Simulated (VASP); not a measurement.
# MgO (Imm2) in VASP: notebook, part 2 of 2

VASP 6.6.1. Earlier steps stand in the parts before.

## Step 3: Single point, r2SCAN (all O atoms moved +0.025 Å, as atom 2 along Cartesian [1 1 0])

Input file POSCAR:

```
MgO
1.0
    0.0000000000      2.1351500000      2.1351500000
    2.1351500000      0.0000000000      2.1351500000
    2.1351500000      2.1351500000      0.0000000000
Mg O
1 1
Direct
    0.0000000000      0.0000000000      0.0000000000
    0.5000000000      0.5000000000      0.5082793572
```

Input file INCAR.step1:

```
SYSTEM = MgO
PREC = Accurate ; ENCUT = 920
ISMEAR = 0 ; SIGMA = 0.05
LREAL = .FALSE. ; LASPH = .TRUE.
NELM = 120 ; NBANDS = 15
GGA = PE ; ALGO = Normal
EDIFF = 1E-5 ; LWAVE = .TRUE.
LCHARG = .FALSE. ; GGA_COMPAT = .FALSE.
```

Input file INCAR.step2:

```
SYSTEM = MgO
PREC = Accurate ; ENCUT = 920
EDIFF = 1E-6 ; ISMEAR = 0
SIGMA = 0.05 ; LREAL = .FALSE.
LASPH = .TRUE. ; NELM = 120
ALGO = Normal ; ISIF = 2
LWAVE = .FALSE. ; LCHARG = .FALSE.
METAGGA = R2SCAN ; LMIXTAU = .TRUE.
NBANDS = 15 ; ISTART = 1
GGA_COMPAT = .FALSE.
```

Input file KPOINTS:

```
regular mesh
0
G
  10 10 10
  0 0 0
```

Potentials or basis: VASP PAW PBE potentials, release 64 (Mg_sv, O).

On the command line:

```sh
$ cat potpaw_PBE.64/Mg_sv/POTCAR potpaw_PBE.64/O/POTCAR > POTCAR
$ cp INCAR.step1 INCAR
$ mpirun -np 1 vasp_std > vasp.out
$ cp INCAR.step2 INCAR
$ mpirun -np 1 vasp_std > vasp.out
```

OUTCAR:

```text
SYSTEM = MgO
   PREC = Accurate
   ENCUT = 920
   EDIFF = 1E-6
   ISMEAR = 0
   LREAL = .FALSE.
   LASPH = .TRUE.
   NELM = 120
   ISIF = 2
   METAGGA = R2SCAN
   ISTART = 1

 ion  position               nearest neighbor table
   1  0.000  0.000  0.000-   2 2.12   2 2.12
   2  0.500  0.500  0.508-   1 2.12   1 2.12

  LATTYP: Found a face centered cubic cell.
 ALAT       =     4.2703000000

  Lattice vectors:

 A1 = (   0.0000000000,   2.1351500000,   2.1351500000)
 A2 = (   2.1351500000,   0.0000000000,   2.1351500000)
 A3 = (   2.1351500000,   2.1351500000,   0.0000000000)

Analysis of symmetry for initial positions (statically):
=====================================================================
 Subroutine PRICEL returns:
 Original cell was already a primitive cell.

 Routine SETGRP: Setting up the symmetry group for a
 face centered cubic supercell.

 Subroutine GETGRP returns: Found  4 space group operations
 (whereof  4 operations were pure point group operations)
 out of a pool of 48 trial point group operations.

The static configuration has the point symmetry C_2v.

Analysis of symmetry for dynamics (positions and initial velocities):
=====================================================================
 Subroutine PRICEL returns:
 Original cell was already a primitive cell.

 Routine SETGRP: Setting up the symmetry group for a
 face centered cubic supercell.

 Subroutine GETGRP returns: Found  4 space group operations
 (whereof  4 operations were pure point group operations)
 out of a pool of 48 trial point group operations.

The dynamic configuration has the point symmetry C_2v.

 Subroutine INISYM returns: Found  4 space group operations
 (whereof  4 operations are pure point group operations),
 and found     1 'primitive' translations

----------------------------------------------------------------------------------------

                                     Primitive cell

  volume of cell :      19.4677

  direct lattice vectors                    reciprocal lattice vectors
[... 120 lines left out ...]
  energy-cutoff  :      920.00
  volume of cell :       19.47
 maximum number of plane-waves:      1251
 NGX is ok and might be reduce to    30

 number of electron      15.9999993 magnetization

 Free energy of the ion-electron system (eV)
  ---------------------------------------------------
  ext. energy  EPLUGINS =         0.00000000
  ---------------------------------------------------
  free energy    TOTEN  =       -16.13704498 eV

  energy without entropy =      -16.13704498  energy(sigma->0) =      -16.13704498

 E-fermi :   2.6590     XC(G=0): -11.8146

 val. band max:        2.2232837238   @ k =   0.0000   0.0000   0.0000
 cond. band min:       7.4631914312   @ k =   0.0000   0.0000   0.0000
 fundamental gap:      5.2399077074
 Fermi energy:         2.6589790770

 k-point     1 :       0.0000    0.0000    0.0000
  band No.  band energies     occupation
      1     -72.9050      2.00000
      2     -37.9947      2.00000
      3     -37.9946      2.00000
      4     -37.9945      2.00000
      5     -15.7607      2.00000
      6       2.2222      2.00000
      7       2.2232      2.00000
      8       2.2233      2.00000
      9       7.4632      0.00000
     10      18.8402      0.00000
     11      18.8427      0.00000
     12      18.8440      0.00000
     13      22.8253      0.00000
     14      24.6208      0.00000
[... 401 lines left out ...]
      2     -38.0528      2.00000
      3     -38.0033      2.00000
      4     -38.0029      2.00000
      5     -14.7649      2.00000
      6      -1.5237      2.00000
      7       1.4505      2.00000
      8       1.5652      2.00000
      9      11.0613      0.00000
     10      15.1450      0.00000
     11      18.5833      0.00000
     12      19.7276      0.00000
     13      23.1655      0.00000
     14      25.6254      0.00000
     15      25.8705      0.00000

 [... further k-points ...]

------------------------ aborting loop because EDIFF is reached ----------------------------------------

  FORCE on cell =-STRESS in cart. coord.  units (eV):
  Direction    XX          YY          ZZ          XY          YZ          ZX
  --------------------------------------------------------------------------------------
  -------------------------------------------------------------------------------------
  Total       -0.7783583     -0.7783583     -0.7899704     -0.0013721      0.0000000      0.0000000
  in kB      -64.0582338    -64.0582338    -65.0139043     -0.1129227      0.0000000      0.0000000
  external PRESSURE =     -64.3767906 kB  Pullay stress =       0.0000000 kB

 VOLUME and BASIS-vectors are now :
 -----------------------------------------------------------------------------
  energy-cutoff  :      920.00
  volume of cell :       19.47
      direct lattice vectors                 reciprocal lattice vectors
     0.000000000  2.135150000  2.135150000    -0.234175585  0.234175585  0.234175585
     2.135150000  0.000000000  2.135150000     0.234175585 -0.234175585  0.234175585
     2.135150000  2.135150000  0.000000000     0.234175585  0.234175585 -0.234175585

 POSITION                                       TOTAL-FORCE (eV/Angst)
 -----------------------------------------------------------------------------------
      0.00000      0.00000      0.00000         0.082549      0.082549      0.000000
      2.15283      2.15283      2.13515        -0.082549     -0.082549     -0.000000
 -----------------------------------------------------------------------------------
    total drift:                                0.001412      0.001412     -0.000000

  FREE ENERGIE OF THE ION-ELECTRON SYSTEM (eV)
  ---------------------------------------------------
  free  energy   TOTEN  =       -16.1370449773 eV

  energy  without entropy=      -16.1370449773  energy(sigma->0) =      -16.13704498
```

OUTCAR.step1:

```text
SYSTEM = MgO
   PREC = Accurate
   ENCUT = 920
   ISMEAR = 0
   LREAL = .FALSE.
   LASPH = .TRUE.
[... 654 lines left out ...]
      0.00000      0.00000      0.00000         0.080491      0.080491      0.000000
      2.15283      2.15283      2.13515        -0.080491     -0.080491      0.000000
 -----------------------------------------------------------------------------------
    total drift:                               -0.000226     -0.000226     -0.000000

  FREE ENERGIE OF THE ION-ELECTRON SYSTEM (eV)
  ---------------------------------------------------
  free  energy   TOTEN  =       -11.8817907517 eV

  energy  without entropy=      -11.8817907517  energy(sigma->0) =      -11.88179075
```

OSZICAR.step1:

```text
N       E                     dE             d eps       ncg     rms          rms(c)
DAV:   1     0.166577523032E+03    0.16658E+03   -0.14357E+04  5130   0.189E+03
DAV:   2    -0.713161635509E+01   -0.17371E+03   -0.16364E+03  5998   0.451E+02
DAV:   3    -0.133722688287E+02   -0.62407E+01   -0.62002E+01  6873   0.809E+01
DAV:   4    -0.134779925351E+02   -0.10572E+00   -0.10571E+00  5824   0.101E+01
DAV:   5    -0.134800538032E+02   -0.20613E-02   -0.20613E-02  6695   0.117E+00    0.863E+00
DAV:   6    -0.119075766183E+02    0.15725E+01   -0.26425E+00  5550   0.148E+01    0.290E+00
DAV:   7    -0.118933036081E+02    0.14273E-01   -0.13506E-01  6019   0.344E+00    0.175E+00
DAV:   8    -0.118827726982E+02    0.10531E-01   -0.40348E-02  6348   0.229E+00    0.342E-01
DAV:   9    -0.118815886640E+02    0.11840E-02   -0.37821E-03  5837   0.564E-01    0.101E-01
DAV:  10    -0.118818006422E+02   -0.21198E-03   -0.30502E-04  6208   0.193E-01    0.497E-02
DAV:  11    -0.118817905964E+02    0.10046E-04   -0.28352E-05  6439   0.553E-02    0.528E-03
DAV:  12    -0.118817907517E+02   -0.15529E-06   -0.59546E-07  2950   0.114E-02
   1 F= -.11881791E+02 E0= -.11881791E+02  d E =-.127121E-26
```

Run time: 7.2 min. Hardware: 1 thread of AMD EPYC 7R13 (Zen 3), shared host; peak memory 0.21 GiB.

What came out:

| Property | Result |
| --- | --- |
| Free energy | -16.1370 eV |
| Pressure | -6.4 GPa |
| Largest force | 0.117 eV/Å |
| Band gap on the k mesh | 5.24 eV |

Forces in eV/Å, atoms in the order of the input:
```
Mg   0.083  0.083  0.000
O   -0.083 -0.083  0.000
```

Caveat: the cell differs from its parent crystal (all O atoms moved +0.025 Å, as atom 2 along Cartesian [1 1 0]); the cell stands under tension; the PAW data sets were made with another functional, which shifts forces and pressure a little.

## Step 4: Single point, r2SCAN (all O atoms moved -0.100 Å, as atom 2 along Cartesian [1 1 0])

Edit POSCAR of step 3 so:

```diff
@@ -9,2 +9,2 @@
     0.0000000000      0.0000000000      0.0000000000
-    0.5000000000      0.5000000000      0.5082793572
+    0.5000000000      0.5000000000      0.4668825712
```

Input file INCAR.step1:

```
PREC = Accurate ; ENCUT = 920
ISMEAR = 0 ; SIGMA = 0.05
LREAL = False ; LASPH = True
NELM = 120 ; NBANDS = 15
GGA = PE ; ALGO = Normal
EDIFF = 1E-5 ; LWAVE = True
LCHARG = False ; GGA_COMPAT = False
```

Input file INCAR.step2:

```
PREC = Accurate ; ENCUT = 920
EDIFF = 1E-6 ; ISMEAR = 0
SIGMA = 0.05 ; LREAL = False
LASPH = True ; NELM = 120
ALGO = Normal ; ISIF = 2
LWAVE = False ; LCHARG = False
METAGGA = R2SCAN ; LMIXTAU = True
NBANDS = 15 ; ISTART = 1
GGA_COMPAT = False
```

Input file KPOINTS:

```
Automatic mesh
0
Gamma
  10 10 10
```

On the command line:

```sh
$ cat potpaw_PBE.64/Mg_sv/POTCAR potpaw_PBE.64/O/POTCAR > POTCAR
$ cp INCAR.step1 INCAR
$ mpirun -np 1 vasp_std > vasp.out
$ cp INCAR.step2 INCAR
$ mpirun -np 1 vasp_std > vasp.out
```

Run time: 6.4 min. Hardware: 1 thread of Intel Xeon Platinum 8259CL at 2.50GHz (Skylake/Cascade Lake), shared host; peak memory 0.25 GiB.

Results (log left out):

```yaml
Free_energy: -16.1152 eV
Pressure: -5.6 GPa
Largest_force: 0.477 eV/Å
Band_gap_on_the_k_mesh: 5.24 eV
```

Forces in eV/Å, atoms in the order of the input:
```
Mg  -0.337 -0.337  0.000
O    0.337  0.337  0.000
```

Stress tensor (GPa, compression positive):
```
-5.12 -0.20  0.00
-0.20 -5.12  0.00
 0.00  0.00 -6.67
```

Levels at points of the mesh, in eV from the valence-band top:
| k point | band 6 | band 7 | band 8 | band 9 | band 10 | band 11 |
| --- | --- | --- | --- | --- | --- | --- |
| (0.00, 0.00, 0.00) | -0.02 | 0.00 | 0.00 | 5.24 | 16.62 | 16.66 |
| (0.50, 0.00, 0.00) | -4.41 | -0.63 | -0.61 | 8.55 | 13.30 | 17.06 |
| (0.00, 0.00, 0.50) | -4.41 | -0.64 | -0.62 | 8.57 | 13.33 | 17.07 |
| (0.50, 0.50, 0.00) | -3.90 | -1.32 | -1.30 | 10.01 | 10.65 | 13.87 |
| (0.00, 0.50, 0.50) | -3.90 | -1.31 | -1.31 | 10.00 | 10.64 | 13.87 |

Caveat: the cell differs from its parent crystal (all O atoms moved -0.100 Å, as atom 2 along Cartesian [1 1 0]); the cell stands under tension; the PAW data sets were made with another functional, which shifts forces and pressure a little.

## Step 5: Summary

```tsv
cell	gap on the mesh (eV)	pressure (GPa)	largest force (eV/Å)
as given, atomic positions A	5.24	-6.2	0.29
as given, atomic positions B	5.24	-6.4	0.12
as given, atomic positions C	5.24	-5.6	0.48
```

Alike in all rows: task single point; level r2SCAN; potentials or basis VASP PAW PBE potentials, release 64 (Mg_sv, O); no spin polarisation; k mesh 10 × 10 × 10; cutoff (eV) 920; smearing gaussian 0.05 eV.

Caveats: the cell stands under tension; the PAW data sets were made with another functional, which shifts forces and pressure a little.

Total energies depend on the potentials used, so only differences within one code and one set of settings carry meaning.
